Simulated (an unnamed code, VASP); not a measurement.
Ni3Ge in VASP and in the unnamed code

INCAR

```
PREC = Accurate
ENCUT = 520
EDIFF = 1E-6
ISMEAR = -1
SIGMA = 0.05
LREAL = False
LASPH = True
NELM = 150
ALGO = Normal
ISIF = 2
LWAVE = False
LCHARG = False
ISPIN = 2
MAGMOM = 0 1 1 1
LORBIT = 11
LMAXMIX = 4
GGA = PS
NBANDS = 34
```

Contents of KPOINTS:

```
regular mesh
0
Gamma
  8 8 8
```

Contents of POSCAR:

```
Ni3Ge
1.0
    3.4826210401      0.0000000000      0.0000000000
    0.0000000000      3.4826210401      0.0000000000
    0.0000000000      0.0000000000      3.4826210401
Ge Ni
1 3
Direct
    0.0000000000      0.0000000000      0.0000000000
    0.5000000000      0.5000000000      0.0000000000
    0.0000000000      0.5000000000      0.5000000000
    0.5000000000      0.0000000000      0.5000000000
```

The input input.yaml:

```yaml
crystal:
  lattice:
    - [3.4826210401, 0.0, 0.0]
    - [0.0, 3.4826210401, 0.0]
    - [0.0, 0.0, 3.4826210401]
  atoms:
    - { symbol: Ge, position: [0.0, 0.0, 0.0] }
    - { symbol: Ni, position: [0.5, 0.5, 0.0], spin: 1.0 }
    - { symbol: Ni, position: [0.0, 0.5, 0.5], spin: 1.0 }
    - { symbol: Ni, position: [0.5, 0.0, 0.5], spin: 1.0 }
hamiltonian:
  xc: pbesol
  pseudopotentials: { kind: paw }
magnetization:
  spin_polarized: true
kpoints:
  mp_grid: { grid: [8, 8, 8] }
scf:
  occupations: { method: fermi_dirac, width: 0.05 }
output:
  forces: true
  stress: true
  eigenvalues: true
```

Alike in both runs: task single point; functional PBEsol; k mesh 8 × 8 × 8; occupations fermi-dirac, width 0.05 eV; collinear spin.

```csv
,VASP,unnamed code
version,VASP 6.6.1,unnamed code
potentials or method,"VASP PAW PBE potentials, release 64 (Ge_d, Ni)",unnamed-code PAW
plane-wave cutoff (eV),520,420
valence electrons in the cell,44,68
```

The unnamed code gave:

* gap on the k mesh at the Fermi level (eV): none
* pressure (GPa): 8.7
* net moment per atom (μB): 0.00

Which values does VASP return?

gap on the k mesh at the Fermi level (eV): none; pressure (GPa): 9.0; net moment per atom (μB): 0.00.

VASP's potentials were made for PBE, not for PBEsol. A gap of «none» marks a metal or a gap that the smearing closes. VASP's potentials hold 44 valence electrons a cell and the unnamed code's 68, so a difference there can come from the potentials and not from the codes.

Cost of the runs:

|  | VASP | unnamed code |
| --- | --- | --- |
| wall time | not given | 7.4 s |
| run on | 1 core | 1 thread |
| processor | Intel Xeon Platinum 8488C (Sapphire Rapids) | Intel Xeon at 2.3 GHz |
| launch command | `mpirun -np 1 vasp_std > vasp.out` | `dft run input.yaml --threads 1 --pin off --max-ram 3584MiB --backend cpu --events-out ev --progress --plain --runs-dir out` |

Each run was timed once on a shared host, so it is rough. A time includes anything else that the run computed. The unnamed code was a development build. These times show the scale of the cost.
